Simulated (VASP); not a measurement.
# As in VASP: single point with HSE06

Aim: the single point of As with HSE06.

All numbers are computed with VASP 6.6.1; they aren't measurements. Logs are shortened: lines on timing, memory, paths and dates and some standing lists are left out, and cuts for length are marked.

### 1 The cell of the first run

The cell holds a sheet with vacuum, 2 atoms: a = 3.566 Å, b = 3.566 Å, c = 17.399 Å, α = 90.00°, β = 90.00°, γ = 120.00°.

### 2 Single point, HSE06

Contents of POSCAR:

```
As
1.0
    3.5655719225      0.0000000000      0.0000000000
   -1.7827859612      3.0878758639      0.0000000000
    0.0000000000      0.0000000000     17.3989362649
As
2
Direct
    0.3333333333      0.6666666667      0.4597982243
    0.6666666667      0.3333333333      0.5402017757
```

Contents of INCAR.step1:

```
SYSTEM = As
PREC = Accurate
ENCUT = 400
EDIFF = 1E-5
ISMEAR = 0
SIGMA = 0.03
LREAL = .FALSE.
LASPH = .TRUE.
NELM = 120
ALGO = Normal
ISIF = 2
LWAVE = .TRUE.
LCHARG = .FALSE.
LDIPOL = .TRUE.
IDIPOL = 3
DIPOL = 0.5 0.5 0.500
NBANDS = 12
GGA = PE
GGA_COMPAT = .FALSE.
NELMDL = -8
```

Contents of INCAR.step2:

```
SYSTEM = As
PREC = Accurate
ENCUT = 400
EDIFF = 1E-6
ISMEAR = 0
SIGMA = 0.03
LREAL = .FALSE.
LASPH = .TRUE.
NELM = 120
ALGO = Normal
ISIF = 2
LWAVE = .FALSE.
LCHARG = .FALSE.
LDIPOL = .TRUE.
IDIPOL = 3
DIPOL = 0.5 0.5 0.500
GGA = PE
LHFCALC = .TRUE.
HFSCREEN = 0.2079
PRECFOCK = Normal
NBANDS = 12
ISTART = 1
GGA_COMPAT = .FALSE.
```

Contents of KPOINTS:

```
Automatic mesh
0
G
  6 6 1
  0 0 0
```

Potentials or basis: VASP PAW PBE potentials, release 64 (As).

Launch:

```console
$ cat potpaw_PBE.64/As/POTCAR > POTCAR
$ cp INCAR.step1 INCAR
$ mpirun -np 1 vasp_std > vasp.out
$ cp INCAR.step2 INCAR
$ mpirun -np 1 vasp_std > vasp.out
```

OUTCAR:

```text
SYSTEM = As
   PREC = Accurate
   ENCUT = 400
   EDIFF = 1E-6
   ISMEAR = 0
   LREAL = .FALSE.
   LASPH = .TRUE.
   NELM = 120
   ISIF = 2
   GGA = PE
   LHFCALC = .TRUE.
   HFSCREEN = 0.2079
   PRECFOCK = Normal
   ISTART = 1

 ion  position               nearest neighbor table
   1  0.333  0.667  0.460-   2 2.49   2 2.49   2 2.49
   2  0.667  0.333  0.540-   1 2.49   1 2.49   1 2.49

  LATTYP: Found a hexagonal cell.
 ALAT       =     3.5655719225
 C/A-ratio  =     4.8797041942

  Lattice vectors:

 A1 = (   3.5655719225,   0.0000000000,   0.0000000000)
 A2 = (  -1.7827859612,   3.0878758639,   0.0000000000)
 A3 = (   0.0000000000,   0.0000000000,  17.3989362649)

Analysis of symmetry for initial positions (statically):
=====================================================================
 Subroutine PRICEL returns:
 Original cell was already a primitive cell.

 Routine SETGRP: Setting up the symmetry group for a
 hexagonal supercell.

 Subroutine GETGRP returns: Found 12 space group operations
 (whereof 12 operations were pure point group operations)
 out of a pool of 24 trial point group operations.

The static configuration has the point symmetry D_3d.

Analysis of symmetry for dynamics (positions and initial velocities):
=====================================================================
 Subroutine PRICEL returns:
 Original cell was already a primitive cell.

 Routine SETGRP: Setting up the symmetry group for a
 hexagonal supercell.

 Subroutine GETGRP returns: Found 12 space group operations
 (whereof 12 operations were pure point group operations)
 out of a pool of 24 trial point group operations.

The dynamic configuration has the point symmetry D_3d.

 Subroutine INISYM returns: Found 12 space group operations
 (whereof 12 operations are pure point group operations),
 and found     1 'primitive' translations

----------------------------------------------------------------------------------------

                                     Primitive cell

  volume of cell :     191.5630

  direct lattice vectors                    reciprocal lattice vectors
     3.565571923  0.000000000  0.000000000     0.280459915  0.161923608  0.000000000
    -1.782785961  3.087875864  0.000000000     0.000000000  0.323847215  0.000000000
     0.000000000  0.000000000 17.398936265     0.000000000  0.000000000  0.057474778
[... 87 lines left out ...]
  volume/ion in A,a.u.               =      95.78       646.37
  Fermi-wavevector in a.u.,A,eV,Ry     =   0.611840  1.156209  5.093310  0.374348
  Thomas-Fermi vector in A             =   1.667910
   LORBIT       =      0    0 simple, 1 ext, 2 COOP (PROOUT), +10 PAW based schemes
   GGA     = PE    functional components
   LHFCALC =     T    Hartree Fock is set to
   PRECFOCK=normal    Normal, Fast or Accurate (Low or Medium for compatibility)
   ENCUT4O =  -1.0   cutoff for four orbital integrals eV
   NKREDX  =     1    reduce k-point grid by
   NKREDY  =     1    reduce k-point grid by
   NKREDZ  =     1    reduce k-point grid by
   AEXX    =    0.2500 exact exchange contribution
   HFSCREEN=    0.2079 screening length (either q_TF or 0.3 A-1)
   HFSCREENC=   0.2079 screening length for correlation (either q_TF or 0.3 A-1)
   ENCUTFOCK=  -1.0 apply spherical cutoff to Coloumb kernel
   IVDW    =     0    specifies the selected vdW correction
   LEPSILON=     F    determine dielectric tensor
   LRPA    =     F    only Hartree local field effects (RPA)
 non-spin polarized calculation
 Gauss-broadening in eV      SIGMA  =   0.03
  energy-cutoff  :      400.00
  volume of cell :      191.56
 maximum number of plane-waves:      3500
 NGX is ok and might be reduce to    24

 number of electron      10.0000000 magnetization

 dipolmoment           0.000000      0.000000     -0.000000 electrons x Angstroem

 Free energy of the ion-electron system (eV)
  ---------------------------------------------------
  ext. energy  EPLUGINS =         0.00000000
  ---------------------------------------------------
  free energy    TOTEN  =       -11.21185181 eV

  energy without entropy =      -11.21185181  energy(sigma->0) =      -11.21185181

 E-fermi :  -3.3543     XC(G=0):  -2.5061

 val. band max:       -3.4915325288   @ k =   0.0000   0.0000   0.0000
 cond. band min:      -1.3359108553   @ k =   0.3333  -0.0000   0.0000
 fundamental gap:      2.1556216734
 Fermi energy:        -3.3542624338

 k-point     1 :       0.0000    0.0000    0.0000
  band No.  band energies     occupation
      1     -18.6044      2.00000
      2     -11.5052      2.00000
      3      -4.2748      2.00000
      4      -3.4915      2.00000
      5      -3.4915      2.00000
      6      -0.6573      0.00000
      7       0.8151      0.00000
      8       0.8151      0.00000
      9       1.9076      0.00000
     10       2.0419      0.00000
     11       3.1245      0.00000
     12       3.9645      0.00000
[... 76 lines left out ...]
 k-point     7 :       0.3333    0.3333    0.0000
  band No.  band energies     occupation
      1     -14.5215      2.00000
      2     -14.5215      2.00000
      3      -8.4521      2.00000
      4      -5.8099      2.00000
      5      -5.8099      2.00000
      6      -0.9939      0.00000
      7       1.8874      0.00000
      8       1.8874      0.00000
      9       5.2695      0.00000
     10       6.3595      0.00000
     11       6.3595      0.00000
     12       7.1505      0.00000

------------------------ aborting loop because EDIFF is reached ----------------------------------------

 vacuum level on the upper side and lower side of the slab       (xc-potential included)         0.000         0.000

  FORCE on cell =-STRESS in cart. coord.  units (eV):
  Direction    XX          YY          ZZ          XY          YZ          ZX
  --------------------------------------------------------------------------------------
  -------------------------------------------------------------------------------------
  Total       -0.2173572     -0.2173572     -0.6801531     -0.0000000      0.0000000      0.0000000
  in kB       -1.8179124     -1.8179124     -5.6886017     -0.0000000      0.0000000      0.0000000
  external PRESSURE =      -3.1081422 kB  Pullay stress =       0.0000000 kB

 VOLUME and BASIS-vectors are now :
 -----------------------------------------------------------------------------
  energy-cutoff  :      400.00
  volume of cell :      191.56
      direct lattice vectors                 reciprocal lattice vectors
     3.565571923  0.000000000  0.000000000     0.280459915  0.161923608  0.000000000
    -1.782785961  3.087875864  0.000000000     0.000000000  0.323847215  0.000000000
     0.000000000  0.000000000 17.398936265     0.000000000  0.000000000  0.057474778

 POSITION                                       TOTAL-FORCE (eV/Angst)
 -----------------------------------------------------------------------------------
     -0.00000      2.05858      8.00000        -0.000000      0.000000      0.468777
      1.78279      1.02929      9.39894         0.000000      0.000000     -0.468777
 -----------------------------------------------------------------------------------
    total drift:                                0.000000     -0.000000      0.000000

  FREE ENERGIE OF THE ION-ELECTRON SYSTEM (eV)
  ---------------------------------------------------
  free  energy   TOTEN  =       -11.2118518118 eV

  energy  without entropy=      -11.2118518118  energy(sigma->0) =      -11.21185181

 vacuum level on the upper side and lower side of the slab         2.203         2.203
```

OUTCAR.step1:

```text
SYSTEM = As
   PREC = Accurate
   ENCUT = 400
   EDIFF = 1E-5
   ISMEAR = 0
   LREAL = .FALSE.
   LASPH = .TRUE.
[... 313 lines left out ...]
     -0.00000      2.05858      8.00000        -0.000000      0.000000     -0.093975
      1.78279      1.02929      9.39894         0.000000      0.000000      0.093975
 -----------------------------------------------------------------------------------
    total drift:                                0.000000     -0.000000     -0.000000

  FREE ENERGIE OF THE ION-ELECTRON SYSTEM (eV)
  ---------------------------------------------------
  free  energy   TOTEN  =        -9.3008110866 eV

  energy  without entropy=       -9.3008110866  energy(sigma->0) =       -9.30081109

 vacuum level on the upper side and lower side of the slab         2.067         2.067
```

OSZICAR.step1:

```text
N       E                     dE             d eps       ncg     rms          rms(c)
DAV:   1     0.463436743293E+02    0.46344E+02   -0.25432E+03   168   0.443E+02
DAV:   2    -0.479100450899E+01   -0.51135E+02   -0.45062E+02   276   0.881E+01
DAV:   3    -0.926532193740E+01   -0.44743E+01   -0.44304E+01   212   0.320E+01
[... 12 lines left out ...]
DAV:  16    -0.930075639402E+01   -0.15569E-04   -0.21823E-06   200   0.535E-03    0.179E-03
DAV:  17    -0.930077443177E+01   -0.18038E-04   -0.37959E-06   200   0.493E-03    0.836E-04
DAV:  18    -0.930078911716E+01   -0.14685E-04   -0.20378E-07   168   0.137E-03    0.457E-04
DAV:  19    -0.930080587974E+01   -0.16763E-04   -0.75738E-07   176   0.218E-03    0.307E-04
DAV:  20    -0.930081108659E+01   -0.52068E-05   -0.36818E-07   164   0.117E-03
   1 F= -.93008111E+01 E0= -.93008111E+01  d E =-.689846E-18
```

It took 3 min on 1 thread of Intel Xeon 8481C, shared host; peak memory 0.34 GiB.

What came out:

```
Free energy            : -11.2119 eV
Largest force          : 0.469 eV/Å
Band gap on the k mesh : 2.16 eV (least direct gap 2.83 eV)
```

Forces on the atoms (eV/Å):
```
As   0.000  0.000  0.469
As   0.000  0.000 -0.469
```

Levels at points of the mesh, in eV from the valence-band top:
```tsv
k point	band 1	band 2	band 3	band 4	band 5	band 6	band 7	band 8	band 9	band 10
(0.00, 0.00, 0.00)	-15.11	-8.01	-0.78	0.00	0.00	2.83	4.31	4.31	5.40	5.53
(0.50, 0.00, 0.00)	-12.31	-10.12	-3.88	-2.14	-1.84	2.57	3.71	5.39	6.89	8.96
```

Caveat: the PAW data sets were made with another functional, which shifts forces and pressure a little.
